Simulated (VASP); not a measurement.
Write the native input for VASP 6.6.1 that does the following.

| Item | Value |
| --- | --- |
| Task | single point |
| Functional | PBEsol |
| Potentials or basis | VASP PAW PBE potentials, release 64 (Si) |
| Cutoff | 520 eV |
| k mesh | 21 × 21 × 21 |
| Occupations | gaussian, width 0.1 eV |
| Spin | no spin polarisation |
| Dipole correction | no |
| Further INCAR settings | ALGO = Normal; EDIFF = 1e-06; NBANDS = 13 |

The structure of Si lies in POSCAR:

```
Si
1.0
    1.3465835953      0.7774504013      6.6931123658
   -1.3465835953      0.7774504013      6.6931123658
    0.0000000000     -1.5549008025      6.6931123658
Si
3
Direct
    0.0000000000      0.0000000000      0.0000000000
    0.2224366778      0.2224366778      0.2224366778
    0.7775633222      0.7775633222      0.7775633222
```

These files were run (other wordings do the same):

INCAR

```
SYSTEM = Si
  PREC = Accurate
  ENCUT = 520
  EDIFF = 1E-6
  ISMEAR = 0
  SIGMA = 0.1
  LREAL = .False.
  LASPH = .True.
  NELM = 100
  ALGO = Normal
  ISIF = 2
  LWAVE = .False.
  LCHARG = .False.
  GGA = PS
  NBANDS = 13
```

KPOINTS

```
regular mesh
0
Gamma
  21 21 21
  0 0 0
```

Potentials or basis: VASP PAW PBE potentials, release 64 (Si).

Command:

```sh
$ cat potpaw_PBE.64/Si/POTCAR > POTCAR
$ mpirun -np 1 vasp_std > vasp.out
```

Results of the run:

```json
{"Pressure": "0.1 GPa", "Largest force": "0.006 eV/Å", "Band gap on the k mesh": "zero (bands 6 and 7 overlap by 12.41 eV)"}
```

Caveat: the PAW data sets were made with another functional, which shifts forces and pressure a little.

It took 59 min on 1 thread of Intel Xeon 8259CL, with other jobs on the host, peak memory 0.65 GiB.
